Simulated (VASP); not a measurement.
# Ga12P13 (a cell with a defect) in VASP: further runs

Runs on Ga12P13 (a cell with a defect). Level: PBEsol. Tasks: single point.

Everything below comes from runs of VASP 6.6.1. Logs are shortened: lines on timing, memory, paths and dates and some standing lists are left out, and cuts for length are marked.

## 1. The cell of the first run

The cell holds a defect, 25 atoms: a = 7.691 Å, b = 7.691 Å, c = 11.537 Å, α = 60.00°, β = 60.00°, γ = 60.00°.

## 2. Single point, PBEsol, collinear spin

The input, INCAR:

```
PREC = Accurate
ENCUT = 400
EDIFF = 1E-6
ISMEAR = -1
SIGMA = 0.05
LREAL = F
LASPH = T
NELM = 200
ALGO = Normal
ISIF = 2
LWAVE = F
LCHARG = T
ISPIN = 2
MAGMOM = 0 0 0.167 0 0 0.167 0 0.167 0 0 0.167 0 0 0 0.167 0 0 0 0 0 0 0 0 0 0.167
LORBIT = 11
GGA = PS
LELF = T
LVHAR = T
ISYM = 0
NBANDS = 132
GGA_COMPAT = F
```

The input, KPOINTS:

```
Automatic mesh
0
Gamma
  1 1 1
  0.25 0.25 0.25
```

The input, POSCAR:

```
Ga12P13
1.0
    0.0000000000      5.4384880000      5.4384880000
    5.4384880000      0.0000000000      5.4384880000
    8.1577320000      8.1577320000      0.0000000000
Ga P
12 13
Direct
    0.9860260000      0.0018110000      0.0023640000
    0.9978300000      0.9925030000      0.6691920000
    0.5054040000      0.4717380000      0.3343550000
    0.9937430000      0.9899060000      0.3296690000
    0.4807350000      0.5207830000      0.0006750000
    0.5021800000      0.4758110000      0.6929090000
    0.9913180000      0.4994960000      0.0082560000
    0.4717570000      0.0423540000      0.2943760000
    0.9964180000      0.4973550000      0.6778540000
    0.4927590000      0.9952360000      0.9922980000
    0.0429240000      0.4627450000      0.3488560000
    0.4896770000      0.0014400000      0.6552700000
    0.1174140000      0.1229310000      0.0836050000
    0.1164920000      0.1216850000      0.7530020000
    0.6401040000      0.6914510000      0.3198230000
    0.1165820000      0.1069680000      0.4214020000
    0.6161430000      0.6223740000      0.0862530000
    0.6191180000      0.6323380000      0.7608010000
    0.1025090000      0.6241310000      0.1027070000
    0.6185450000      0.0986150000      0.4080500000
    0.1289030000      0.6168570000      0.7608220000
    0.6157540000      0.1550320000      0.0520770000
    0.1406240000      0.6191900000      0.4295710000
    0.6198570000      0.1111720000      0.7449090000
    0.7236280000      0.6423860000      0.4831150000
```

Potentials or basis: VASP PAW PBE potentials, release 64 (Ga_d, P).

Launch:

```
> cat potpaw_PBE.64/Ga_d/POTCAR potpaw_PBE.64/P/POTCAR > POTCAR
> mpirun -np 1 vasp_std > vasp.out
```

OUTCAR:

```text
PREC = Accurate
   ENCUT = 400
   EDIFF = 1E-6
   ISMEAR = -1
   LREAL = F
   LASPH = T
   NELM = 200
   ISIF = 2
   ISPIN = 2
   LORBIT = 11
   GGA = PS
   ISYM = 0

 ion  position               nearest neighbor table
   1  0.986  0.002  0.002-  22 2.35  14 2.35  13 2.35  19 2.38
   2  0.998  0.993  0.669-  16 2.34  14 2.35  21 2.36  24 2.38
   3  0.505  0.472  0.334-  15 2.29  23 2.31  17 2.34  20 2.35
   4  0.994  0.990  0.330-  13 2.32  23 2.35  20 2.36  16 2.37
   5  0.481  0.521  0.001-  18 2.26  17 2.30  22 2.32  19 2.38
   6  0.502  0.476  0.693-  25 2.31  24 2.32  21 2.35  18 2.37
   7  0.991  0.499  0.008-  21 2.33  17 2.36  13 2.37  19 2.37
   8  0.472  0.042  0.294-  15 2.27  16 2.29  22 2.29  20 2.39
   9  0.996  0.497  0.678-  23 2.34  14 2.36  21 2.36  18 2.37
  10  0.493  0.995  0.992-  24 2.33  17 2.34  22 2.35  13 2.36
  11  0.043  0.463  0.349-  16 2.27  25 2.30  19 2.36  23 2.37  15 2.79
  12  0.490  0.001  0.655-  20 2.34  18 2.34  14 2.35  24 2.35
  13  0.117  0.123  0.084-   4 2.32   1 2.35  10 2.36   7 2.37
  14  0.116  0.122  0.753-   2 2.35  12 2.35   1 2.35   9 2.36
  15  0.640  0.691  0.320-  25 2.09   8 2.27   3 2.29  11 2.79
  16  0.117  0.107  0.421-  11 2.27   8 2.29   2 2.34   4 2.37
  17  0.616  0.622  0.086-   5 2.30   3 2.34  10 2.34   7 2.36
  18  0.619  0.632  0.761-   5 2.26  12 2.34   6 2.37   9 2.37  25 2.86
  19  0.103  0.624  0.103-  11 2.36   7 2.37   1 2.38   5 2.38
  20  0.619  0.099  0.408-  12 2.34   3 2.35   4 2.36   8 2.39  25 2.92
  21  0.129  0.617  0.761-   7 2.33   6 2.35   2 2.36   9 2.36
  22  0.616  0.155  0.052-   8 2.29   5 2.32   1 2.35  10 2.35
  23  0.141  0.619  0.430-   3 2.31   9 2.34   4 2.35  11 2.37  25 2.87
  24  0.620  0.111  0.745-   6 2.32  10 2.33  12 2.35   2 2.38
  25  0.724  0.642  0.483-  15 2.09  11 2.30   6 2.31  18 2.86  23 2.87  20 2.92

IMPORTANT INFORMATION: All symmetrisations will be switched off!
NOSYMM: (Re-)initialisation of all symmetry stuff for point group C_1.

----------------------------------------------------------------------------------------

                                     Primitive cell

  volume of cell :     482.5650

  direct lattice vectors                    reciprocal lattice vectors
     0.000000000  5.438488000  5.438488000    -0.091937318  0.091937318  0.091937318
     5.438488000  0.000000000  5.438488000     0.091937318 -0.091937318  0.091937318
     8.157732000  8.157732000  0.000000000     0.061291545  0.061291545 -0.061291545

  length of vectors
     7.691183488  7.691183488 11.536775233     0.159240106  0.159240106  0.106160070

  position of ions in fractional coordinates (direct lattice)
     0.986026000  0.001811000  0.002364000
     0.997830000  0.992503000  0.669192000
     0.505404000  0.471738000  0.334355000
     0.993743000  0.989906000  0.329669000
     0.480735000  0.520783000  0.000675000
     0.502180000  0.475811000  0.692909000
[... 17 lines left out ...]
     0.619857000  0.111172000  0.744909000
     0.723628000  0.642386000  0.483115000

  ion indices of the primitive-cell ions
   primitive index   ion index
                 1           1
                 2           2
                 3           3
                 4           4
                 5           5
                 6           6
[... 17 lines left out ...]
                24          24
                25          25

----------------------------------------------------------------------------------------

 KPOINTS: Automatic mesh

Automatic generation of k-mesh.
 Grid dimensions read from file:
 generate k-points for:    1    1    1

 Generating k-lattice:

  Cartesian coordinates                     Fractional coordinates (reciprocal lattice)
    -0.091937318  0.091937318  0.091937318     1.000000000  0.000000000  0.000000000
     0.091937318 -0.091937318  0.091937318     0.000000000  1.000000000  0.000000000
     0.061291545  0.061291545 -0.061291545     0.000000000  0.000000000  1.000000000

  Length of vectors
     0.159240106  0.159240106  0.106160070

  Shift w.r.t. Gamma in fractional coordinates (k-lattice)
     0.250000000  0.250000000  0.250000000

 Subroutine IBZKPT returns following result:
 ===========================================

 Found      1 irreducible k-points:

 Following reciprocal coordinates:
            Coordinates               Weight
  0.250000  0.250000  0.250000      2.000000
   k-points           NKPTS =      1   k-points in BZ     NKDIM =      1   number of bands    NBANDS=    132
   number of dos      NEDOS =    301   number of ions     NIONS =     25
   total plane-waves  NPLWV = 200000
   dimension x,y,z NGX =    50 NGY =   50 NGZ =   80
   dimension x,y,z NGXF=   100 NGYF=  100 NGZF=  160
   ions per type =              12  13
   NGX,Y,Z   is equivalent  to a cutoff of  10.81, 10.81, 11.53 a.u.
   NGXF,Y,Z  is equivalent  to a cutoff of  21.62, 21.62, 23.06 a.u.
 SYSTEM =  unknown system
   PREC   = accura    normal or accurate (medium, high low for compatibility)
   ISTART =      0    job   : 0-new  1-cont  2-samecut
   ICHARG =      2    charge: 1-file 2-atom 10-const
   ISPIN  =      2    spin polarized calculation?
   LNONCOLLINEAR =      F non collinear calculations
   LSORBIT =      F    spin-orbit coupling
   LASPH  =      T    aspherical Exc in radial PAW
   ENCUT  =  400.0 eV  29.40 Ry    5.42 a.u.  12.54 12.54 18.81*2*pi/ulx,y,z
   NELM   =    200;   NELMIN=  2; NELMDL= -5     # of ELM steps
   EDIFF  = 0.1E-05   stopping-criterion for ELM
   LREAL  =      F    real-space projection
   EDIFFG = 0.1E-04   stopping-criterion for IOM
   NSW    =      0    number of steps for IOM
   IBRION =     -1    ionic relax: 0-MD 1-quasi-New 2-CG
   NFREE  =      0    steps in history (QN), initial steepest desc. (CG)
   ISIF   =      2    stress and relaxation
   ISYM   =      0    0-nonsym 1-usesym 2-fastsym
   POTIM  = 0.5000    time-step for ionic-motion
   TEBEG  =    0.0;   TEEND  =   0.0 temperature during run
   PSTRESS=    0.0 pullay stress
   NELECT =     221.0000    total number of electrons
   NUPDOWN=      -1.0000    fix difference up-down
   EMIN   =  10.00;   EMAX   =-10.00  energy-range for DOS
   EFERMI =   0.00;   METHOD = LEGACY
   ISMEAR =    -1;   SIGMA  =   0.05  broadening in eV -4-tet -1-fermi 0-gaus
   EFERMI_NEDOS =   21; number of points for ismear=-14 and -15
   IALGO  =     38    algorithm
   IMIX   =      4    mixing-type and parameters
     AMIX     =   0.40;   BMIX     =  1.00
     AMIX_MAG =   1.60;   BMIX_MAG =  1.00
  volume/ion in A,a.u.               =      19.30       130.26
  Fermi-wavevector in a.u.,A,eV,Ry     =   1.261887  2.384620 21.665343  1.592358
  Thomas-Fermi vector in A             =   2.395323
   LORBIT       =     11    0 simple, 1 ext, 2 COOP (PROOUT), +10 PAW based schemes
   GGA     = PS    functional components
   LHFCALC =     F    Hartree Fock is set to
   AEXX    =    0.0000 exact exchange contribution
   IVDW    =     0    specifies the selected vdW correction
   LEPSILON=     F    determine dielectric tensor
   LRPA    =     F    only Hartree local field effects (RPA)
 spin polarized calculation
  energy-cutoff  :      400.00
  volume of cell :      482.56
 maximum number of plane-waves:      8792
 NGX is ok and might be reduce to    50
   NGX = 25   NGY = 25   NGZ = 37

 number of electron     221.0000006 magnetization       0.9361222

 Free energy of the ion-electron system (eV)
  ---------------------------------------------------
  ext. energy  EPLUGINS =         0.00000000
  ---------------------------------------------------
  free energy    TOTEN  =      -117.78896435 eV

  energy without entropy =     -117.77477397  energy(sigma->0) =     -117.78186916

 E-fermi :   5.5248     XC(G=0): -10.2283

 val. band max:        5.3543296901   @ k =   0.2500   0.2500   0.2500
 cond. band min:       5.6952845836   @ k =   0.2500   0.2500   0.2500
 fundamental gap:      0.3409548935
 Fermi energy:         5.5248469725

 spin component 1

 k-point     1 :       0.2500    0.2500    0.2500
  band No.  band energies     occupation
      1      -9.7655      1.00000
      2      -9.7428      1.00000
      3      -9.7389      1.00000
      4      -9.7342      1.00000
      5      -9.7195      1.00000
      6      -9.6946      1.00000
[... 114 lines left out ...]
    121       7.8072      0.00000
    122       7.9003      0.00000
 Fermi energy:         5.5248469725

 spin component 2

 k-point     1 :       0.2500    0.2500    0.2500
  band No.  band energies     occupation
      1      -9.7639      1.00000
      2      -9.7420      1.00000
      3      -9.7376      1.00000
      4      -9.7322      1.00000
      5      -9.7167      1.00000
      6      -9.6932      1.00000
[... 114 lines left out ...]
    121       7.8369      0.00000
    122       7.9249      0.00000
 [bands above 122 left out]

------------------------ aborting loop because EDIFF is reached ----------------------------------------

  FORCE on cell =-STRESS in cart. coord.  units (eV):
  Direction    XX          YY          ZZ          XY          YZ          ZX
  --------------------------------------------------------------------------------------
  -------------------------------------------------------------------------------------
  Total       15.2974988     21.0646528      2.6888529    -12.6095508     -0.3517811      1.9538675
  in kB       50.7896515     69.9373398      8.9273352    -41.8653205     -1.1679582      6.4870897
  external PRESSURE =      43.2181088 kB  Pullay stress =       0.0000000 kB

 VOLUME and BASIS-vectors are now :
 -----------------------------------------------------------------------------
  energy-cutoff  :      400.00
  volume of cell :      482.56
      direct lattice vectors                 reciprocal lattice vectors
     0.000000000  5.438488000  5.438488000    -0.091937318  0.091937318  0.091937318
     5.438488000  0.000000000  5.438488000     0.091937318 -0.091937318  0.091937318
     8.157732000  8.157732000  0.000000000     0.061291545  0.061291545 -0.061291545

 POSITION                                       TOTAL-FORCE (eV/Angst)
 -----------------------------------------------------------------------------------
      0.02913      5.38178      5.37234         0.009036     -0.002159     -0.004467
     10.85680     10.88578     10.82440        -0.000257      0.003185      0.006045
      5.29312      5.47621      5.31418         0.010691     -0.000995      0.010540
      8.07294      8.09381     10.78805         0.000830     -0.003011      0.011095
      2.83778      2.61998      5.44674        -0.001787      0.006365      0.016866
      8.24026      8.38367      5.31879        -0.000557     -0.006527     -0.005294
[... 17 lines left out ...]
      6.68138      9.44785      3.97569         0.016412     -0.002932     -0.001734
      7.43473      7.87656      7.42905        -0.030309     -0.023657     -0.010392
 -----------------------------------------------------------------------------------
    total drift:                                0.001376      0.000747     -0.001399

  FREE ENERGIE OF THE ION-ELECTRON SYSTEM (eV)
  ---------------------------------------------------
  free  energy   TOTEN  =      -117.7889643539 eV

  energy  without entropy=     -117.7747739736  energy(sigma->0) =     -117.78186916

 total charge

# of ion       s       p       d       tot
------------------------------------------
    1        0.858   0.852  10.017  11.728
    2        0.862   0.852  10.016  11.730
    3        0.899   0.894  10.022  11.815
    4        0.855   0.855  10.021  11.731
    5        0.884   0.919  10.031  11.834
    6        0.870   0.870  10.023  11.763
[... 17 lines left out ...]
   24        1.014   1.524   0.000   2.538
   25        1.076   1.470   0.000   2.545
--------------------------------------------------
tot         23.784  30.153 120.276 174.213

 magnetization (x)

# of ion       s       p       d       tot
------------------------------------------
    1       -0.000  -0.000   0.001   0.001
    2        0.000   0.000   0.001   0.001
    3        0.002   0.020   0.006   0.027
    4        0.002  -0.000   0.000   0.002
    5        0.015   0.011   0.001   0.027
    6        0.008   0.031   0.003   0.042
[... 17 lines left out ...]
   24       -0.000   0.002   0.000   0.002
   25        0.004   0.052   0.000   0.056
--------------------------------------------------
tot          0.070   0.406   0.025   0.501
```

Run time: 6.8 min. Hardware: 1 thread of Oxide Virtual Turin-like, shared host; peak memory 0.58 GiB.

Results:

| Property | Result |
| --- | --- |
| Free energy | -117.7890 eV |
| Pressure | 4.3 GPa |
| Largest force | 0.040 eV/Å |
| Net moment | 0.94 μB per cell |
| Site moments | Ga +0.00, +0.03, +0.04, +0.02, -0.00 (each value once); P +0.00, -0.00, +0.18, +0.02, +0.01, +0.06 (each value once) μB |
| Valence electrons inside the program's atomic spheres | Ga 11.73, 11.81, 11.83, 11.76, 11.84, 11.75, 11.82 (each value once); P 2.54, 2.53, 2.55, 2.51, 2.56, 2.52 (each value once) |

Forces in eV/Å, atoms in the order of the input:
```
Ga   0.009 -0.002 -0.004
Ga   0.000  0.003  0.006
Ga   0.011 -0.001  0.011
Ga   0.001 -0.003  0.011
Ga  -0.002  0.006  0.017
Ga  -0.001 -0.007 -0.005
Ga   0.013 -0.003  0.013
Ga  -0.016  0.008 -0.005
Ga   0.001 -0.002  0.008
Ga   0.000  0.001 -0.003
Ga   0.006  0.001 -0.003
Ga  -0.001  0.001 -0.006
P   -0.008  0.005 -0.001
P    0.006 -0.003  0.002
P    0.021  0.017  0.010
P    0.000 -0.013  0.012
P   -0.009 -0.006 -0.010
P    0.003  0.019 -0.005
P   -0.017  0.006 -0.016
P    0.011 -0.008  0.000
P   -0.007  0.005 -0.010
P    0.009 -0.004  0.002
P   -0.015  0.005 -0.011
P    0.016 -0.003 -0.002
P   -0.030 -0.024 -0.010
```

Stress tensor (GPa, compression positive):
```
 5.08 -4.19  0.65
-4.19  6.99 -0.12
 0.65 -0.12  0.89
```

Caveat: the k points lie up to 1.00 Å⁻¹ apart, too coarse for converged energies, forces and pressures; the PAW data sets were made with another functional, which shifts forces and pressure a little.

(Part 1 of 2 ends here.)
